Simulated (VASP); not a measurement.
The system is P3N.

```
P N
1.0
     3.94239    0.00000    0.00000
    -1.97120    3.41421    0.00000
     0.00000    0.00000    4.53751
P N
3 1
Direct
  0.42889 0.02025 0.81850
  0.97975 0.40864 0.81850
  0.59136 0.57111 0.81850
  0.66667 0.33333 0.12500
```

The cell was generated, and may not be a known phase.

```yaml
Program: VASP 6.6.1
Task: relaxation of cell and atoms
Functional: PBE
Potentials_or_basis: VASP PAW PBE potentials, release 64 (P, N)
Cutoff: 600 eV
k_mesh: 6 × 6 × 4
Occupations: gaussian, width 0.1 eV
Spin: no spin polarisation
```

At the start: pressure 47.0 GPa; volume 15.27 Å³/atom.

Q: Where does the relaxation end?

A: Over 61 steps the energy falls by 1332.6 meV/atom and the volume is 28.50 Å³/atom (+86.6 %); space group P3 (No. 143, to 0.1 Å) before, P31m (No. 157, to 0.1 Å).

The path:
| step | energy change (eV) | largest force (eV/Å) | pressure (GPa) | volume (Å³) |
| --- | --- | --- | --- | --- |
| 1 | 0.0000 | 8.1168 | 46.97 | 61.08 |
| 3 | -1.5479 | 2.0068 | -6.38 | 98.90 |
| 5 | -2.9706 | 3.3912 | 3.85 | 76.10 |
| 7 | -2.9920 | 3.3479 | 5.41 | 74.61 |
| 9 | -3.6982 | 1.4850 | -4.87 | 82.63 |
| 11 | -3.9079 | 0.5820 | 1.30 | 78.47 |
| 13 | -4.1294 | 0.6526 | 6.27 | 81.34 |
| 15 | -4.2308 | 0.5481 | 8.78 | 82.36 |
| 17 | -4.2675 | 0.5275 | 10.44 | 83.16 |
| 19 | -4.2958 | 0.6856 | 10.65 | 83.81 |
| 21 | -4.3346 | 1.6540 | 12.01 | 86.77 |
| 23 | -4.5623 | 1.4231 | 9.27 | 90.86 |
| 25 | -4.8885 | 3.2781 | 0.56 | 110.83 |
| 27 | -5.2582 | 0.9732 | -1.56 | 115.40 |
| 29 | -5.2960 | 0.4681 | -0.26 | 115.01 |
| 31 | -5.3029 | 0.2125 | 0.41 | 114.89 |
| 33 | -5.3096 | 0.1248 | 0.47 | 115.98 |
| 35 | -5.3171 | 0.2767 | -0.33 | 117.96 |
| 37 | -5.3204 | 0.1395 | -0.32 | 118.58 |
| 39 | -5.3221 | 0.0975 | -0.09 | 118.93 |
| 41 | -5.3224 | 0.0935 | -0.08 | 118.89 |
| 43 | -5.3239 | 0.1386 | 0.02 | 118.43 |
| 45 | -5.3249 | 0.0847 | -0.11 | 118.30 |
| 47 | -5.3250 | 0.2009 | -0.68 | 117.72 |
| 49 | -5.3262 | 0.1080 | -0.39 | 117.82 |
| 51 | -5.3280 | 0.0796 | -0.20 | 116.20 |
| 53 | -5.3288 | 0.1090 | 0.07 | 115.47 |
| 55 | -5.3293 | 0.1289 | -0.09 | 114.88 |
| 57 | -5.3297 | 0.0702 | -0.10 | 114.79 |
| 59 | -5.3301 | 0.0410 | 0.01 | 114.15 |
| 61 | -5.3302 | 0.0242 | 0.06 | 113.99 |

Final structure:
```
CELL_PARAMETERS angstrom
5.30281 0.00000 0.00000
-2.65141 4.59237 0.00000
0.00000 0.00000 4.68071
ATOMIC_POSITIONS crystal
P 0.42925 0.10286 0.82335
P 0.89714 0.32639 0.82335
P 0.67361 0.57075 0.82335
N 0.66667 0.33333 0.11045
```

Caveat: the volume moved by over 15 % at a fixed basis, so the end points are rough; this functional lacks dispersion, which binds layers or chains, so the pressure and a relaxed spacing across them are unreliable.

Run time: the PBE cell relaxation behind this (4 atoms in its input) took 17 min (wall time) on one MPI rank of Intel Xeon Platinum 8259CL (Skylake/Cascade Lake). Launch command: `mpirun -np 1 vasp_std > vasp.out`. The host was shared with other jobs.
